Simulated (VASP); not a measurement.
# MgZn46O48 (a cell with a defect) in VASP: single point with PBE

Aim: the single point of MgZn46O48 (a cell with a defect) with PBE.

Everything below comes from runs of VASP 6.6.1. Logs are shortened: lines on timing, memory, paths and dates and some standing lists are left out, and cuts for length are marked.

## (1) The cell of the first run

The cell holds a defect, 95 atoms: a = 11.362 Å, b = 11.362 Å, c = 10.588 Å, α = 90.00°, β = 90.00°, γ = 120.00°.

## (2) Single point, PBE

The input, INCAR:

```
ALGO     = Normal         # electronic algorithm
EDIFF    = 1E-6           # SCF threshold, eV
ENCUT    = 520            # plane-wave cutoff, eV
GGA      = PE             # functional
GGA_COMPAT= False        
ISIF     = 2              # what is computed and relaxed
ISMEAR   = -1             # smearing method
LASPH    = True           # aspherical terms in the spheres
LCHARG   = False          # write CHGCAR
LREAL    = Auto         
LWAVE    = False          # write WAVECAR
NBANDS   = 474            # bands
NELECT   = 844.0        
NELM     = 120            # most SCF steps
PREC     = Accurate       # precision mode
SIGMA    = 0.01           # smearing width, eV
```

The input, KPOINTS:

```
k-points
0
Gamma
  1 1 1
```

The input, POSCAR:

```
MgZn46O48
1.0
    9.8397449800      5.6809794100      0.0000000000
   -9.8397449800      5.6809794100      0.0000000000
    0.0000000000      0.0000000000     10.5880969600
Zn Mg O
46 1 48
Direct
    0.0090773407      0.1679697717      0.2524098533
    0.1692422039      0.0016994471      0.2503840879
    0.0013359218      0.3324468405      0.0028195813
    0.1701468003      0.1686792825      0.0074893534
    0.3326859971     -0.0013572131     -0.0008867505
   -0.0022655292      0.1666803127      0.7522687061
    0.1652128620      0.0000274834      0.7504086929
    0.3316781098      0.3321753788      0.7425084063
   -0.0051347217      0.3329741426      0.5002425856
    0.1623753142      0.1656374923      0.5003522370
    0.3340684100      0.0069895063      0.4979360333
    0.0087104424      0.6670336015      0.2523745306
    0.1794231827      0.4956083080      0.2531028957
    0.3347877525      0.8334329928      0.2536948812
    0.0017797855      0.8332459482      0.0008633279
    0.1682554538      0.6652821562      0.0030204672
    0.3364139756      0.4939565749      0.0145089340
   -0.0048243090      0.6641173164      0.7470231931
    0.1636583013      0.4989510357      0.7571855481
    0.3299726295      0.8321768035      0.7494604583
   -0.0044908041      0.8312272981      0.4995958216
    0.1577950694      0.6650778303      0.5013405166
    0.3252570812      0.5026052750      0.5073982624
    0.5050091144      0.1635613425      0.2433425015
    0.6703220234      0.0011857792      0.2525112879
    0.8384864971      0.3320326194      0.2510295297
    0.4979533847      0.3324840556     -0.0042496777
    0.6686010224      0.1664655494     -0.0025681669
    0.8353644138      0.0008521357      0.0022795409
    0.4969457353      0.1674782535      0.7485299795
    0.6642430674      0.0000665045      0.7493109508
    0.8293180800      0.3333557344      0.7446905737
    0.6548081425      0.1677285475      0.4964669307
    0.8281850896     -0.0013053104      0.5007779037
    0.5044085176      0.6716980158      0.2510403909
    0.6894743014      0.5127506156      0.2306986807
    0.8389292228      0.8367300805      0.2515576699
    0.5000668080      0.8330299088      0.0008735281
    0.6682873845      0.6694465609     -0.0024779713
    0.8371748629      0.4995569666     -0.0056656074
    0.4979685241      0.6657105747      0.7532674691
    0.6613476536      0.4979753301      0.7499532758
    0.8316937339      0.8332415382      0.7487716660
    0.4950925016      0.8340256759      0.5013014161
    0.6599083287      0.6604972667      0.4976949134
    0.8079642774      0.4930034724      0.4918973655
    0.4395662215      0.3739061864      0.3327082301
   -0.0079931894      0.1649001126      0.4417225322
    0.1608846528     -0.0031176667      0.4409879337
    0.3167757888      0.3357514838      0.4645276690
    0.0058148371      0.3341117601      0.1919462966
    0.1626570992      0.1576535143      0.1901837514
    0.3329823159     -0.0038591375      0.1875508892
    0.0000889391      0.1665398993      0.9409778771
    0.1666869663     -0.0011290700      0.9392368655
    0.3310492015      0.3323369381      0.9395508974
   -0.0021036056      0.3338749189      0.6907806972
    0.1600613978      0.1626576033      0.6926742386
    0.3307267802     -0.0018973891      0.6889438232
   -0.0113788101      0.6609506063      0.4406467014
    0.1590430505      0.5010658373      0.4413384216
    0.3262619686      0.8306325606      0.4426444164
    0.0012120825      0.8287224516      0.1902052850
    0.1726446881      0.6635246865      0.1920671871
    0.3476315129      0.4983745457      0.2019971113
    0.0035102149      0.6674242710      0.9370893596
    0.1698665922      0.4990289848      0.9464463763
    0.3332273129      0.8313958132      0.9392028650
   -0.0023592323      0.8321457286      0.6894359796
    0.1628414690      0.6644732704      0.6914151833
    0.3298262966      0.5032476610      0.6968859492
    0.4936335181      0.1591716995      0.4268783160
    0.6623320621     -0.0006472136      0.4413125435
    0.8272232912      0.3334339695      0.4397433285
    0.5189785615      0.3373318823      0.1845858616
    0.6749059482      0.1668687978      0.1858372668
    0.8352979422      0.0006158426      0.1910768297
    0.5007500898      0.1630486547      0.9422506271
    0.6675331568     -0.0017798197      0.9389297281
    0.8357321163      0.3326104389      0.9352304798
    0.4984033462      0.3328283234      0.7164370546
    0.6635981916      0.1650758204      0.6874510148
    0.8306550901     -0.0004468355      0.6905863280
    0.4952678980      0.6678271466      0.4419151069
    0.6500683317      0.5001004206      0.4159325341
    0.8287483196      0.8320214736      0.4409755613
    0.5025329220      0.8366944279      0.1904126877
    0.6723634254      0.6740530017      0.1860550586
    0.8485243915      0.5010355077      0.1832980948
    0.4990147414      0.6654756612      0.9427591226
    0.6716463199      0.5037943071      0.9432407956
    0.8361744369      0.8351725817      0.9383656985
    0.4975346956      0.8325261011      0.6913259321
    0.6648229184      0.6671364946      0.6883940549
    0.8280960865      0.4997084091      0.6833593447
```

Potentials or basis: VASP PAW PBE potentials, release 64 (Zn, Mg, O).

Run with:

```sh
$ cat potpaw_PBE.64/Zn/POTCAR potpaw_PBE.64/Mg/POTCAR potpaw_PBE.64/O/POTCAR > POTCAR
$ mpirun -np 1 vasp_gam > vasp.out
```

OUTCAR:

```text
EDIFF = 1E-6
   ENCUT = 520
   GGA = PE
   ISIF = 2
   ISMEAR = -1
   LASPH = True
   LREAL = Auto
   NELECT = 844.0
   NELM = 120
   PREC = Accurate

 ion  position               nearest neighbor table
   1  0.009  0.168  0.252-  52 1.92  51 2.01  48 2.01  77 2.04
   2  0.169  0.002  0.250-  52 1.92  53 2.01  49 2.02  63 2.04
   3  0.001  0.332  0.003-  54 1.99  67 2.00  51 2.00  80 2.01
   4  0.170  0.169  0.007-  52 1.94  56 1.98  55 2.04  54 2.05
   5  0.333  0.999  0.999-  78 1.98  55 1.99  53 2.00  68 2.01
   6  0.998  0.167  0.752-  58 1.97  54 2.00  57 2.01  83 2.01
   7  0.165  0.000  0.750-  58 1.97  55 2.00  59 2.00  69 2.01
   8  0.332  0.332  0.743-  81 1.91  58 2.01  71 2.01  56 2.09
   9  0.995  0.333  0.500-  61 1.99  48 1.99  74 2.01  57 2.02
  10  0.162  0.166  0.500-  50 1.89  49 2.01  48 2.03  58 2.04  47 3.35
  11  0.334  0.007  0.498-  72 1.93  49 2.01  59 2.02  62 2.05
  12  0.009  0.667  0.252-  64 1.99  89 1.99  63 1.99  60 2.00
  13  0.179  0.496  0.253-  65 1.97  61 2.01  51 2.01  64 2.05
  14  0.335  0.833  0.254-  53 1.99  64 2.00  62 2.00  87 2.00
  15  0.002  0.833  0.001-  55 1.99  92 2.00  63 2.01  66 2.01
  16  0.168  0.665  0.003-  67 1.99  68 2.00  64 2.00  66 2.01
  17  0.336  0.494  0.015-  56 1.97  65 1.99  90 2.05  67 2.05
[... 14 lines left out ...]
  32  0.829  0.333  0.745-  82 1.99  57 2.00  95 2.01  80 2.02
  33  0.655  0.168  0.496-  72 1.93  74 2.01  82 2.03  73 2.04
  34  0.828  0.999  0.501-  48 1.98  73 1.99  86 2.00  83 2.01
  35  0.504  0.672  0.251-  65 1.95  87 1.99  88 2.02  84 2.02  47 3.20
  36  0.689  0.513  0.231-  89 1.94  88 1.99  85 2.00  75 2.03  47 2.69
  37  0.839  0.837  0.252-  77 1.99  88 2.00  63 2.00  86 2.01
  38  0.500  0.833  0.001-  90 2.00  68 2.00  79 2.00  87 2.01
  39  0.668  0.669  0.998-  91 1.99  90 1.99  92 2.00  88 2.00
  40  0.837  0.500  0.994-  91 1.98  80 1.99  66 1.99  89 2.00
  41  0.498  0.666  0.753-  71 1.97  90 2.01  93 2.01  94 2.01
  42  0.661  0.498  0.750-  81 1.90  94 2.01  95 2.01  91 2.05
  43  0.832  0.833  0.749-  83 1.99  69 1.99  94 2.00  92 2.01
  44  0.495  0.834  0.501-  84 1.99  73 1.99  62 2.00  93 2.01
  45  0.660  0.660  0.498-  85 1.97  84 2.00  94 2.02  86 2.02
  46  0.808  0.493  0.492-  85 2.00  74 2.01  95 2.04  60 2.06
  47  0.440  0.374  0.333-  50 1.86  75 1.95  85 2.26  65 2.55  36 2.69  24 2.99  23 3.02  35 3.20
                            10 3.35
  48  0.992  0.165  0.442-  34 1.98   9 1.99   1 2.01  10 2.03
  49  0.161  0.997  0.441-  21 1.98  11 2.01  10 2.01   2 2.02
  50  0.317  0.336  0.465-  47 1.86  10 1.89  23 1.90
  51  0.006  0.334  0.192-  26 1.99   3 2.00   1 2.01  13 2.01
  52  0.163  0.158  0.190-   2 1.92   1 1.92   4 1.94
  53  0.333  0.996  0.188-  14 1.99   5 2.00   2 2.01  24 2.02
  54  0.000  0.167  0.941-  29 1.99   3 1.99   6 2.00   4 2.05
  55  0.167  0.999  0.939-  15 1.99   5 1.99   7 2.00   4 2.04
  56  0.331  0.332  0.940-  17 1.97   4 1.98  27 1.99   8 2.09
  57  0.998  0.334  0.691-  32 2.00  19 2.01   6 2.01   9 2.02
  58  0.160  0.163  0.693-   6 1.97   7 1.97   8 2.01  10 2.04
[... 23 lines left out ...]
  82  0.664  0.165  0.687-  31 1.99  32 1.99  30 2.01  33 2.03
  83  0.831  1.000  0.691-  43 1.99  31 1.99   6 2.01  34 2.01
  84  0.495  0.668  0.442-  44 1.99  45 2.00  35 2.02  23 2.03
  85  0.650  0.500  0.416-  45 1.97  36 2.00  46 2.00  47 2.26
  86  0.829  0.832  0.441-  21 2.00  34 2.00  37 2.01  45 2.02
  87  0.503  0.837  0.190-  35 1.99  25 2.00  14 2.00  38 2.01
  88  0.672  0.674  0.186-  36 1.99  37 2.00  39 2.00  35 2.02
  89  0.849  0.501  0.183-  36 1.94  12 1.99  26 2.00  40 2.00
  90  0.499  0.665  0.943-  39 1.99  38 2.00  41 2.01  17 2.05
  91  0.672  0.504  0.943-  40 1.98  39 1.99  27 2.04  42 2.05
  92  0.836  0.835  0.938-  39 2.00  29 2.00  15 2.00  43 2.01
  93  0.498  0.833  0.691-  31 2.00  20 2.00  41 2.01  44 2.01
  94  0.665  0.667  0.688-  43 2.00  41 2.01  42 2.01  45 2.02
[... 294 lines left out ...]
   ISPIN  =      1    spin polarized calculation?
   LNONCOLLINEAR =      F non collinear calculations
   LSORBIT =      F    spin-orbit coupling
   LASPH  =      T    aspherical Exc in radial PAW
   ENCUT  =  520.0 eV  38.22 Ry    6.18 a.u.  21.13 21.13 19.69*2*pi/ulx,y,z
   NELM   =    120;   NELMIN=  2; NELMDL= -5     # of ELM steps
   EDIFF  = 0.1E-05   stopping-criterion for ELM
   LREAL  =      T    real-space projection
   EDIFFG = 0.1E-04   stopping-criterion for IOM
   NSW    =      0    number of steps for IOM
   IBRION =     -1    ionic relax: 0-MD 1-quasi-New 2-CG
   NFREE  =      0    steps in history (QN), initial steepest desc. (CG)
   ISIF   =      2    stress and relaxation
   ISYM   =      2    0-nonsym 1-usesym 2-fastsym
   POTIM  = 0.5000    time-step for ionic-motion
   TEBEG  =    0.0;   TEEND  =   0.0 temperature during run
   PSTRESS=    0.0 pullay stress
   NELECT =     844.0000    total number of electrons
   NUPDOWN=      -1.0000    fix difference up-down
   EMIN   =  10.00;   EMAX   =-10.00  energy-range for DOS
   EFERMI =   0.00;   METHOD = LEGACY
   ISMEAR =    -1;   SIGMA  =   0.01  broadening in eV -4-tet -1-fermi 0-gaus
   EFERMI_NEDOS =   21; number of points for ismear=-14 and -15
   IALGO  =     38    algorithm
   IMIX   =      4    mixing-type and parameters
     AMIX     =   0.40;   BMIX     =  1.00
     AMIX_MAG =   1.60;   BMIX_MAG =  1.00
  volume/ion in A,a.u.               =      12.46        84.09
  Fermi-wavevector in a.u.,A,eV,Ry     =   1.462527  2.763776 29.102674  2.138986
  Thomas-Fermi vector in A             =   2.578730
   LORBIT       =      0    0 simple, 1 ext, 2 COOP (PROOUT), +10 PAW based schemes
   GGA     = PE    functional components
   LHFCALC =     F    Hartree Fock is set to
   AEXX    =    0.0000 exact exchange contribution
   IVDW    =     0    specifies the selected vdW correction
   LEPSILON=     F    determine dielectric tensor
   LRPA    =     F    only Hartree local field effects (RPA)
 non-spin polarized calculation
  energy-cutoff  :      520.00
  volume of cell :     1183.74
 maximum number of plane-waves:     15968
 NGX is ok and might be reduce to    90
   NGX = 43   NGY = 43   NGZ = 39

 number of electron     844.0000061 magnetization

 Free energy of the ion-electron system (eV)
  ---------------------------------------------------
  ext. energy  EPLUGINS =         0.00000000
  ---------------------------------------------------
  free energy    TOTEN  =      -421.45894052 eV

  energy without entropy =     -421.45894052  energy(sigma->0) =     -421.45894052

 E-fermi :   1.2127     XC(G=0): -10.6355

 val. band max:        0.9484374630   @ k =   0.0000   0.0000   0.0000
 cond. band min:       1.6422877988   @ k =   0.0000   0.0000   0.0000
 fundamental gap:      0.6938503359
 Fermi energy:         1.2126733451

 k-point     1 :       0.0000    0.0000    0.0000
  band No.  band energies     occupation
      1     -17.0170      2.00000
      2     -16.7555      2.00000
      3     -16.7136      2.00000
      4     -16.6969      2.00000
      5     -16.6885      2.00000
      6     -16.6710      2.00000
[... 426 lines left out ...]
    433       5.7663      0.00000
    434       5.8110      0.00000
 [bands above 434 left out]

------------------------ aborting loop because EDIFF is reached ----------------------------------------

  FORCE on cell =-STRESS in cart. coord.  units (eV):
  Direction    XX          YY          ZZ          XY          YZ          ZX
  --------------------------------------------------------------------------------------
  -------------------------------------------------------------------------------------
  Total       19.4107381     21.5354429     16.2973838     -1.7714846     -3.0926025     -4.7567500
  in kB       26.2722743     29.1480447     22.0583748     -2.3976898     -4.1858120     -6.4382220
  external PRESSURE =      25.8262312 kB  Pullay stress =       0.0000000 kB

 VOLUME and BASIS-vectors are now :
 -----------------------------------------------------------------------------
  energy-cutoff  :      520.00
  volume of cell :     1183.74
      direct lattice vectors                 reciprocal lattice vectors
     9.839744980  5.680979410  0.000000000     0.050814325  0.088012993  0.000000000
    -9.839744980  5.680979410  0.000000000    -0.050814325  0.088012993  0.000000000
     0.000000000  0.000000000 10.588096960     0.000000000  0.000000000  0.094445678

 POSITION                                       TOTAL-FORCE (eV/Angst)
 -----------------------------------------------------------------------------------
     -1.56346      1.00580      2.67254        -0.018144     -0.007775      0.010836
      1.64858      0.97112      2.65109         0.023743     -0.008562      0.010671
     -3.25805      1.89621      0.02985        -0.006527     -0.002857      0.004353
      0.01444      1.92486      0.07930        -0.001147     -0.008009     -0.022491
     -6.55284      7.56325     10.57871         0.000161     -0.003274     -0.002464
      8.17736      6.61502      7.96509        -0.010242     -0.004173     -0.000098
[... 87 lines left out ...]
     -0.02276      7.56683      7.28878         0.001419      0.002464     -0.003731
      3.23125      7.54323      7.23548        -0.002203      0.005162     -0.005034
 -----------------------------------------------------------------------------------
    total drift:                                0.009387      0.005167     -0.000100

  FREE ENERGIE OF THE ION-ELECTRON SYSTEM (eV)
  ---------------------------------------------------
  free  energy   TOTEN  =      -421.4589405238 eV

  energy  without entropy=     -421.4589405238  energy(sigma->0) =     -421.45894052
```

Wall time 36 min (1 thread of Intel Xeon 8259CL, shared host); peak memory 1.3 GiB.

Results:

- Free energy: -421.4589 eV
- Largest force: 0.087 eV/Å

Forces in eV/Å, atoms in the order of the input:
```
Zn  -0.018 -0.008  0.011
Zn   0.024 -0.009  0.011
Zn  -0.007 -0.003  0.004
Zn  -0.001 -0.008 -0.022
Zn   0.000 -0.003 -0.002
Zn  -0.010 -0.004  0.000
Zn   0.005 -0.004  0.000
Zn  -0.028 -0.014  0.005
Zn  -0.003 -0.002  0.001
Zn   0.005 -0.030  0.005
Zn   0.000 -0.016  0.014
Zn   0.003  0.004  0.006
Zn  -0.004 -0.003  0.000
Zn   0.003  0.001  0.005
Zn   0.000 -0.005  0.002
Zn  -0.007  0.000  0.002
Zn  -0.013  0.005 -0.002
Zn  -0.001 -0.006  0.003
Zn  -0.009 -0.007  0.002
Zn   0.002 -0.003  0.002
Zn   0.000 -0.004  0.003
Zn  -0.008  0.001  0.003
Zn  -0.019  0.023  0.002
Zn  -0.002 -0.002 -0.016
Zn   0.001  0.000  0.004
Zn  -0.001  0.000  0.004
Zn   0.000  0.002  0.003
Zn   0.004  0.004 -0.001
Zn  -0.001 -0.005  0.001
Zn   0.025 -0.016  0.004
Zn  -0.001 -0.001  0.002
Zn  -0.006  0.001  0.001
Zn   0.014  0.011  0.011
Zn   0.001 -0.005  0.003
Zn   0.008  0.018  0.009
Zn  -0.008  0.002 -0.005
Zn   0.004  0.006  0.004
Zn  -0.002  0.001  0.002
Zn  -0.002  0.000 -0.003
Zn   0.002  0.000 -0.001
Zn   0.001  0.009  0.004
Zn  -0.003  0.030  0.007
Zn  -0.002  0.000  0.002
Zn  -0.005  0.001  0.003
Zn   0.000  0.004  0.012
Zn  -0.009 -0.004  0.003
Mg   0.004  0.004 -0.005
O    0.003  0.002 -0.003
O   -0.003 -0.001 -0.004
O    0.059  0.043 -0.048
O    0.001  0.000  0.001
O    0.000  0.061  0.015
O    0.000 -0.002  0.002
O    0.010  0.008 -0.001
O   -0.009  0.006 -0.001
O   -0.002 -0.004 -0.035
O    0.002  0.003  0.000
O   -0.001  0.003 -0.009
O    0.000  0.000 -0.004
O   -0.002 -0.017  0.007
O    0.001  0.001 -0.004
O   -0.010  0.000  0.007
O    0.003  0.006  0.003
O    0.015 -0.009  0.000
O    0.065 -0.033  0.019
O    0.002  0.011 -0.004
O    0.017  0.010  0.002
O   -0.001  0.000 -0.002
O   -0.001  0.004 -0.003
O    0.005 -0.001 -0.002
O    0.007 -0.004  0.002
O   -0.050  0.030  0.010
O   -0.013  0.005  0.005
O    0.006  0.000  0.006
O   -0.040 -0.015  0.025
O   -0.007  0.000 -0.005
O   -0.001  0.014  0.004
O   -0.001  0.000 -0.013
O    0.005  0.003  0.000
O    0.012  0.001 -0.004
O   -0.004 -0.005 -0.048
O   -0.002 -0.007 -0.005
O    0.000  0.001  0.001
O   -0.004 -0.010  0.000
O   -0.006 -0.061  0.003
O   -0.004 -0.010  0.004
O   -0.005  0.005 -0.001
O   -0.012 -0.007  0.005
O    0.025  0.007 -0.007
O   -0.002 -0.015  0.005
O   -0.002 -0.001 -0.009
O    0.004  0.004 -0.002
O    0.003 -0.001  0.000
O    0.001  0.002 -0.004
O   -0.002  0.005 -0.005
```

Caveat: the k points lie up to 0.64 Å⁻¹ apart; the cell carries a net charge on a neutralising background, which shifts energy and pressure; the cell is charged against a uniform background, so pressure and absolute levels hang on convention.
